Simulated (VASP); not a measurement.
# CdS (F-43m) in VASP: single point with r2SCAN

Aim: the single point of CdS with r2SCAN.

Everything below comes from runs of VASP 6.6.1. Logs are shortened: lines on timing, memory, paths and dates and some standing lists are left out, and cuts for length are marked.

### 1 The cell of the first run

Symmetry: F-43m, No. 216, cubic system. Conventional cell: a = 5.824 Å, b = 5.824 Å, c = 5.824 Å, α = 90.00°, β = 90.00°, γ = 90.00°. Within 3.3 Å of Cd (site symmetry -43m) lie 4 S at 2.52 Å. Within 3.3 Å of S (site symmetry -43m) lie 4 Cd at 2.52 Å.

### 2 Single point, r2SCAN

File POSCAR:

```
CdS
1.0
    2.9122460000      2.9122460000      0.0000000000
   -2.9122460000      2.9122460000      0.0000000000
    0.0000000000      0.0000000000      5.8244920000
Cd S
2 2
Direct
    0.0000000000      0.0000000000      0.0000000000
    0.5000000000      0.5000000000      0.5000000000
    0.5000000000      0.0000000000      0.2500000000
    0.0000000000      0.5000000000      0.7500000000
```

File INCAR.step1:

```
SYSTEM = CdS
  ALGO = Normal
  EDIFF = 1E-5
  ENCUT = 440
  GGA = PE
  GGA_COMPAT = .False.
  ISMEAR = -1
  LASPH = .True.
  LCHARG = .False.
  LREAL = .False.
  LWAVE = .True.
  NBANDS = 26
  NELM = 120
  PREC = Accurate
  SIGMA = 0.05
```

File INCAR.step2:

```
SYSTEM = CdS
  ALGO = Normal
  EDIFF = 1E-6
  ENCUT = 440
  GGA_COMPAT = .False.
  ISIF = 2
  ISMEAR = -1
  ISTART = 1
  LASPH = .True.
  LCHARG = .False.
  LMIXTAU = .True.
  LREAL = .False.
  LWAVE = .False.
  METAGGA = R2SCAN
  NBANDS = 26
  NELM = 120
  PREC = Accurate
  SIGMA = 0.05
```

File KPOINTS:

```
k-points
0
Gamma
  4 4 2
  0 0 0
```

Potentials or basis: VASP PAW PBE potentials, release 64 (Cd, S).

Run with:

```bash
$ cat potpaw_PBE.64/Cd/POTCAR potpaw_PBE.64/S/POTCAR > POTCAR
$ cp INCAR.step1 INCAR
$ mpirun -np 1 vasp_std > vasp.out
$ cp INCAR.step2 INCAR
$ mpirun -np 1 vasp_std > vasp.out
```

OUTCAR:

```text
SYSTEM = CdS
   EDIFF = 1E-6
   ENCUT = 440
   ISIF = 2
   ISMEAR = -1
   ISTART = 1
   LASPH = .True.
   LREAL = .False.
   METAGGA = R2SCAN
   NELM = 120
   PREC = Accurate

 ion  position               nearest neighbor table
   1  0.000  0.000  0.000-   3 2.52   4 2.52   4 2.52   3 2.52
   2  0.500  0.500  0.500-   3 2.52   4 2.52   3 2.52   4 2.52
   3  0.500  0.000  0.250-   1 2.52   2 2.52   2 2.52   1 2.52
   4  0.000  0.500  0.750-   1 2.52   2 2.52   1 2.52   2 2.52

  LATTYP: Found a simple tetragonal cell.
 ALAT       =     4.1185377902
 C/A-ratio  =     1.4142135624

  Lattice vectors:

 A1 = (   2.9122460000,   2.9122460000,   0.0000000000)
 A2 = (  -2.9122460000,   2.9122460000,   0.0000000000)
 A3 = (   0.0000000000,   0.0000000000,   5.8244920000)

Analysis of symmetry for initial positions (statically):
=====================================================================
 Subroutine PRICEL returns following result:

  LATTYP: Found a face centered cubic cell.
 ALAT       =     5.8244920000

  Lattice vectors:

 A1 = (   0.0000000000,  -2.9122460000,  -2.9122460000)
 A2 = (   2.9122460000,   0.0000000000,  -2.9122460000)
 A3 = (   2.9122460000,  -2.9122460000,   0.0000000000)

   2 primitive cells build up your supercell.

 Routine SETGRP: Setting up the symmetry group for a
 simple tetragonal supercell.

 Subroutine GETGRP returns: Found  8 space group operations
 (whereof  8 operations were pure point group operations)
 out of a pool of 16 trial point group operations.

The static configuration has the point symmetry D_2d.

Analysis of symmetry for dynamics (positions and initial velocities):
=====================================================================
 Subroutine PRICEL returns following result:

  LATTYP: Found a face centered cubic cell.
 ALAT       =     5.8244920000

  Lattice vectors:

 A1 = (   0.0000000000,  -2.9122460000,  -2.9122460000)
 A2 = (   2.9122460000,   0.0000000000,  -2.9122460000)
 A3 = (   2.9122460000,  -2.9122460000,   0.0000000000)

   2 primitive cells build up your supercell.

 Routine SETGRP: Setting up the symmetry group for a
 simple tetragonal supercell.

 Subroutine GETGRP returns: Found  8 space group operations
 (whereof  8 operations were pure point group operations)
 out of a pool of 16 trial point group operations.

The dynamic configuration has the point symmetry D_2d.

 Subroutine INISYM returns: Found  8 space group operations
 (whereof  8 operations are pure point group operations),
 and found     2 'primitive' translations

----------------------------------------------------------------------------------------

                                     Primitive cell

  volume of cell :      49.3985

  direct lattice vectors                    reciprocal lattice vectors
     0.000000000 -2.912246000 -2.912246000    -0.171688793 -0.171688793 -0.171688793
     2.912246000  0.000000000 -2.912246000     0.171688793  0.171688793 -0.171688793
     2.912246000 -2.912246000  0.000000000     0.171688793 -0.171688793  0.171688793

  length of vectors
     4.118537790  4.118537790  4.118537790     0.297373712  0.297373712  0.297373712

  position of ions in fractional coordinates (direct lattice)
     0.000000000  0.000000000  0.000000000
     0.250000000  0.250000000  0.250000000

  ion indices of the primitive-cell ions
   primitive index   ion index
                 1           1
                 2           3

----------------------------------------------------------------------------------------

 KPOINTS: k-points

Automatic generation of k-mesh.
 Grid dimensions read from file:
 generate k-points for:    4    4    2

 Generating k-lattice:

  Cartesian coordinates                     Fractional coordinates (reciprocal lattice)
     0.042922198  0.042922198  0.000000000     0.250000000  0.000000000  0.000000000
    -0.042922198  0.042922198  0.000000000     0.000000000  0.250000000  0.000000000
     0.000000000  0.000000000  0.085844396     0.000000000  0.000000000  0.500000000

  Length of vectors
     0.060701155  0.060701155  0.085844396

  Shift w.r.t. Gamma in fractional coordinates (k-lattice)
     0.000000000  0.000000000  0.000000000

 Subroutine IBZKPT returns following result:
 ===========================================

 Found     12 irreducible k-points:

 Following reciprocal coordinates:
            Coordinates               Weight
  0.000000  0.000000  0.000000      1.000000
  0.250000  0.000000  0.000000      4.000000
  0.500000  0.000000  0.000000      2.000000
  0.250000  0.250000  0.000000      4.000000
  0.500000  0.250000  0.000000      4.000000
  0.500000  0.500000  0.000000      1.000000
  0.000000  0.000000  0.500000      1.000000
  0.250000  0.000000  0.500000      4.000000
  0.500000  0.000000  0.500000      2.000000
  0.250000  0.250000  0.500000      4.000000
  0.500000  0.250000  0.500000      4.000000
  0.500000  0.500000  0.500000      1.000000
   k-points           NKPTS =     12   k-points in BZ     NKDIM =     12   number of bands    NBANDS=     26
   number of dos      NEDOS =    301   number of ions     NIONS =      4
   total plane-waves  NPLWV =  31360
   dimension x,y,z NGX =    28 NGY =   28 NGZ =   40
   dimension x,y,z NGXF=    56 NGYF=   56 NGZF=   80
   ions per type =               2   2
   NGX,Y,Z   is equivalent  to a cutoff of  11.30, 11.30, 11.42 a.u.
   NGXF,Y,Z  is equivalent  to a cutoff of  22.60, 22.60, 22.83 a.u.
 SYSTEM =  CdS
   PREC   = accura    normal or accurate (medium, high low for compatibility)
   ISTART =      1    job   : 0-new  1-cont  2-samecut
   ICHARG =      0    charge: 1-file 2-atom 10-const
   ISPIN  =      1    spin polarized calculation?
   LNONCOLLINEAR =      F non collinear calculations
   LSORBIT =      F    spin-orbit coupling
   LASPH  =      T    aspherical Exc in radial PAW
   ENCUT  =  440.0 eV  32.34 Ry    5.69 a.u.   7.04  7.04  9.96*2*pi/ulx,y,z
   NELM   =    120;   NELMIN=  2; NELMDL=  0     # of ELM steps
   EDIFF  = 0.1E-05   stopping-criterion for ELM
   LREAL  =      F    real-space projection
   EDIFFG = 0.1E-04   stopping-criterion for IOM
   NSW    =      0    number of steps for IOM
   IBRION =     -1    ionic relax: 0-MD 1-quasi-New 2-CG
   NFREE  =      0    steps in history (QN), initial steepest desc. (CG)
   ISIF   =      2    stress and relaxation
   ISYM   =      2    0-nonsym 1-usesym 2-fastsym
   POTIM  = 0.5000    time-step for ionic-motion
   TEBEG  =    0.0;   TEEND  =   0.0 temperature during run
   PSTRESS=    0.0 pullay stress
   NELECT =      36.0000    total number of electrons
   NUPDOWN=      -1.0000    fix difference up-down
   EMIN   =  10.00;   EMAX   =-10.00  energy-range for DOS
   EFERMI =   0.00;   METHOD = LEGACY
   ISMEAR =    -1;   SIGMA  =   0.05  broadening in eV -4-tet -1-fermi 0-gaus
   EFERMI_NEDOS =   21; number of points for ismear=-14 and -15
   IALGO  =     38    algorithm
   IMIX   =      4    mixing-type and parameters
     AMIX     =   0.40;   BMIX     =  1.00
     AMIX_MAG =   1.60;   BMIX_MAG =  1.00
  volume/ion in A,a.u.               =      24.70       166.68
  Fermi-wavevector in a.u.,A,eV,Ry     =   1.169304  2.209665 18.602878  1.367273
  Thomas-Fermi vector in A             =   2.305779
   LORBIT       =      0    0 simple, 1 ext, 2 COOP (PROOUT), +10 PAW based schemes
   METAGGA = R2SCAN    functional components
   LHFCALC =     F    Hartree Fock is set to
   AEXX    =    0.0000 exact exchange contribution
   IVDW    =     0    specifies the selected vdW correction
   LEPSILON=     F    determine dielectric tensor
   LRPA    =     F    only Hartree local field effects (RPA)
 non-spin polarized calculation
  energy-cutoff  :      440.00
  volume of cell :       98.80
 maximum number of plane-waves:      2112
   NGX = 15   NGY = 15   NGZ = 19

 number of electron      35.9999964 magnetization

 Free energy of the ion-electron system (eV)
  ---------------------------------------------------
  ext. energy  EPLUGINS =         0.00000000
  ---------------------------------------------------
  free energy    TOTEN  =       -59.32523150 eV

  energy without entropy =      -59.32523148  energy(sigma->0) =      -59.32523149

 E-fermi :   1.9240     XC(G=0):  -9.7537

 val. band max:        1.0965358621   @ k =   0.0000   0.0000   0.0000
 cond. band min:       2.6947371592   @ k =   0.0000   0.0000   0.0000
 fundamental gap:      1.5982012972
 Fermi energy:         1.9240484497

 k-point     1 :       0.0000    0.0000    0.0000
  band No.  band energies     occupation
      1     -11.8073      2.00000
      2     -11.2397      2.00000
      3      -6.8952      2.00000
      4      -6.8952      2.00000
      5      -6.8944      2.00000
      6      -6.6528      2.00000
[... 18 lines left out ...]
     25      10.9158      0.00000
     26      12.6705      0.00000

 k-point     2 :       0.2500    0.0000    0.0000
  band No.  band energies     occupation
      1     -11.6509      2.00000
      2     -11.2524      2.00000
      3      -6.8438      2.00000
      4      -6.8189      2.00000
      5      -6.7415      2.00000
      6      -6.6774      2.00000
[... 18 lines left out ...]
     25      10.0762      0.00000
     26      10.7483      0.00000

 k-point     3 :       0.5000    0.0000    0.0000
  band No.  band energies     occupation
      1     -11.3776      2.00000
      2     -11.3776      2.00000
      3      -6.7284      2.00000
      4      -6.7284      2.00000
      5      -6.7192      2.00000
      6      -6.7192      2.00000
[... 18 lines left out ...]
     25       9.3293      0.00000
     26       9.3293      0.00000

 k-point     4 :       0.2500    0.2500    0.0000
  band No.  band energies     occupation
      1     -11.5202      2.00000
      2     -11.2415      2.00000
      3      -6.7258      2.00000
      4      -6.7249      2.00000
      5      -6.7059      2.00000
      6      -6.6433      2.00000
[... 18 lines left out ...]
     25       9.8380      0.00000
     26       9.8393      0.00000

 k-point     5 :       0.5000    0.2500    0.0000
  band No.  band energies     occupation
      1     -11.3089      2.00000
      2     -11.3089      2.00000
      3      -6.6638      2.00000
      4      -6.6638      2.00000
      5      -6.6354      2.00000
      6      -6.6354      2.00000
[... 18 lines left out ...]
     25      11.1695      0.00000
     26      11.1695      0.00000

 k-point     6 :       0.5000    0.5000    0.0000
  band No.  band energies     occupation
      1     -11.2399      2.00000
      2     -11.2399      2.00000
      3      -6.6518      2.00000
      4      -6.6518      2.00000
      5      -6.5238      2.00000
      6      -6.5238      2.00000
[... 18 lines left out ...]
     25      12.6704      0.00000
     26      12.6707      0.00000

 k-point     7 :       0.0000    0.0000    0.5000
  band No.  band energies     occupation
      1     -11.5201      2.00000
      2     -11.5201      2.00000
      3      -6.7258      2.00000
      4      -6.7258      2.00000
      5      -6.7258      2.00000
      6      -6.7258      2.00000
[... 18 lines left out ...]
     25       9.8381      0.00000
     26       9.8381      0.00000

 k-point     8 :       0.2500    0.0000    0.5000
  band No.  band energies     occupation
      1     -11.4472      2.00000
      2     -11.4472      2.00000
      3      -6.7729      2.00000
      4      -6.7729      2.00000
      5      -6.7447      2.00000
      6      -6.7447      2.00000
[... 18 lines left out ...]
     25       9.1637      0.00000
     26       9.1637      0.00000

 k-point     9 :       0.5000    0.0000    0.5000
  band No.  band energies     occupation
      1     -11.3739      2.00000
      2     -11.3739      2.00000
      3      -6.7647      2.00000
      4      -6.7647      2.00000
      5      -6.7645      2.00000
      6      -6.7645      2.00000
[... 18 lines left out ...]
     25       9.0088      0.00000
     26       9.0088      0.00000

 k-point    10 :       0.2500    0.2500    0.5000
  band No.  band energies     occupation
      1     -11.3776      2.00000
      2     -11.3776      2.00000
      3      -6.7286      2.00000
      4      -6.7286      2.00000
      5      -6.7188      2.00000
      6      -6.7188      2.00000
[... 18 lines left out ...]
     25       9.3296      0.00000
     26       9.3296      0.00000

 k-point    11 :       0.5000    0.2500    0.5000
  band No.  band energies     occupation
      1     -11.3078      2.00000
      2     -11.3078      2.00000
      3      -6.7156      2.00000
      4      -6.7156      2.00000
      5      -6.6784      2.00000
      6      -6.6784      2.00000
[... 18 lines left out ...]
     25       9.9815      0.00000
     26       9.9815      0.00000

 k-point    12 :       0.5000    0.5000    0.5000
  band No.  band energies     occupation
      1     -11.2416      2.00000
      2     -11.2416      2.00000
      3      -6.6424      2.00000
      4      -6.6424      2.00000
      5      -6.6215      2.00000
      6      -6.6215      2.00000
[... 18 lines left out ...]
     25       9.5458      0.00000
     26       9.5458      0.00000

------------------------ aborting loop because EDIFF is reached ----------------------------------------

  FORCE on cell =-STRESS in cart. coord.  units (eV):
  Direction    XX          YY          ZZ          XY          YZ          ZX
  --------------------------------------------------------------------------------------
  -------------------------------------------------------------------------------------
  Total        1.2467776      1.2467776      1.1549763      0.0000000      0.0000000      0.0000000
  in kB       20.2188012     20.2188012     18.7300738      0.0000000      0.0000000      0.0000000
  external PRESSURE =      19.7225587 kB  Pullay stress =       0.0000000 kB

 VOLUME and BASIS-vectors are now :
 -----------------------------------------------------------------------------
  energy-cutoff  :      440.00
  volume of cell :       98.80
      direct lattice vectors                 reciprocal lattice vectors
     2.912246000  2.912246000  0.000000000     0.171688793  0.171688793  0.000000000
    -2.912246000  2.912246000  0.000000000    -0.171688793  0.171688793  0.000000000
     0.000000000  0.000000000  5.824492000     0.000000000  0.000000000  0.171688793

 POSITION                                       TOTAL-FORCE (eV/Angst)
 -----------------------------------------------------------------------------------
      0.00000      0.00000      0.00000         0.000000      0.000000      0.000000
      0.00000      2.91225      2.91225         0.000000      0.000000     -0.000000
      1.45612      1.45612      1.45612        -0.000000     -0.000000      0.000000
     -1.45612      1.45612      4.36837        -0.000000     -0.000000      0.000000
 -----------------------------------------------------------------------------------
    total drift:                               -0.000000      0.000000      0.000000

  FREE ENERGIE OF THE ION-ELECTRON SYSTEM (eV)
  ---------------------------------------------------
  free  energy   TOTEN  =       -59.3252315009 eV

  energy  without entropy=      -59.3252314794  energy(sigma->0) =      -59.32523149
```

It took 87 s on 1 thread of Intel Xeon (Emerald Rapids), shared host; peak memory 0.19 GiB.

What came out:

```yaml
Free_energy: -59.3252 eV
Pressure: 2.0 GPa
Band_gap_on_the_k_mesh: 1.60 eV
```

Caveat: the k points lie up to 0.54 Å⁻¹ apart; the PAW data sets were made with another functional, which shifts forces and pressure a little.
